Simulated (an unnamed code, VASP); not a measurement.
# ZrGa3As4: VASP beside the unnamed code

```
Zr Ga As
1.0
     5.47253    0.00000    0.00000
     0.00000    5.47253    0.00000
     0.00000    0.00000    5.47253
Zr Ga As
1 3 4
Cartesian
  2.7363 2.7363 2.7363
  2.7363 0.0000 0.0000
  0.0000 2.7363 0.0000
  0.0000 0.0000 2.7363
  0.0000 2.7363 2.7363
  2.7363 0.0000 2.7363
  2.7363 2.7363 0.0000
  0.0000 0.0000 0.0000
```

Alike in both runs: functional PBE; k mesh 4 × 4 × 4; occupations gaussian, width 0.1 eV; no spin polarisation.

The unnamed code relaxed the structure, and its values are those at the end. VASP's run is a single point on that final structure, the one shown.

```csv
,VASP,unnamed code
version,VASP 6.6.1,unnamed code
potentials or method,"VASP PAW PBE potentials, release 64 (Zr_sv, Ga_d, As)","scalar-relativistic, plane waves, PAW"
plane-wave cutoff (eV),520,420
valence electrons in the cell,71,111
```

```tsv
	VASP	unnamed code	unnamed code less VASP
gap on the k mesh at the Fermi level (eV)	none	none	-
pressure (GPa)	0.1	-0.1	-0.17
```

A gap of «none» marks a metal or a gap that the smearing closes. The functional is the same, so the differences come from potentials, cutoffs and numerics. VASP's potentials hold 71 valence electrons a cell and the unnamed code's 111, so a difference there can come from the potentials and not from the codes.

Run times:

|  | VASP | unnamed code |
| --- | --- | --- |
| wall time | not given | 30 s |
| run on | 1 core | 1 thread |
| processor | Intel Xeon 6975P-C (Granite Rapids) | Arm Neoverse V2 |
| launch command | `mpirun -np 1 vasp_std > vasp.out` | `dft run input.yaml --threads 1 --pin off --max-ram 2048MiB --backend cpu --events-out ev --progress --plain --runs-dir out` |

Each time is that of a single run on a host shared with other jobs, which can slow it. The unnamed code's time covers its whole relaxation, of 4 steps. The unnamed code was a development build.
